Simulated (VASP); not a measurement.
A run of VASP 6.6.1 is set up as follows.

File INCAR:

```
ALGO = Normal
EDIFF = 1E-6
ENCUT = 500
GGA = PE
GGA_COMPAT = F
ISIF = 2
ISMEAR = 0
LASPH = T
LCHARG = T
LELF = T
LREAL = F
LVHAR = T
LWAVE = F
NBANDS = 48
NELM = 120
PREC = Accurate
SIGMA = 0.1
```

The input KPOINTS:

```
k-points
0
Gamma
  4 4 4
```

The input POSCAR:

```
Ti5SiMo
1.0
    4.4425972249      0.0000000000      0.0000000000
    0.0000000000      4.4425972249      0.0000000000
    0.0000000000      0.0000000000      6.1370227927
Ti Si Mo
5 1 1
Direct
    0.0000000000      0.5000000000      0.2599030209
    0.0000000000      0.5000000000      0.7400969791
    0.5000000000      0.0000000000      0.2599030209
    0.5000000000      0.0000000000      0.7400969791
    0.0000000000      0.0000000000      0.0000000000
    0.0000000000      0.0000000000      0.5000000000
    0.5000000000      0.5000000000      0.0000000000
```

Potentials or basis: VASP PAW PBE potentials, release 64 (Ti_sv, Si, Mo_sv).

The run is started by

```console
$ cat potpaw_PBE.64/Ti_sv/POTCAR potpaw_PBE.64/Si/POTCAR potpaw_PBE.64/Mo_sv/POTCAR > POTCAR
$ mpirun -np 1 vasp_std > vasp.out
```

Predict the pressure.

-0.3 GPa.

Estimate the band gap on the k mesh.

zero (bands 39 and 40 overlap by 0.61 eV).

Estimate the largest force.

0.012 eV/Å.

Forces on the atoms (eV/Å):
```
Ti   0.000  0.000 -0.012
Ti   0.000  0.000  0.012
Ti   0.000  0.000 -0.012
Ti   0.000  0.000  0.012
Ti   0.000  0.000  0.000
Si   0.000  0.000  0.000
Mo   0.000  0.000  0.000
```

Cost: the PBE single point behind this (7 atoms in its input) took 93 s on one MPI rank of Intel Xeon 8481C. The host was shared with other jobs, which can slow a run.
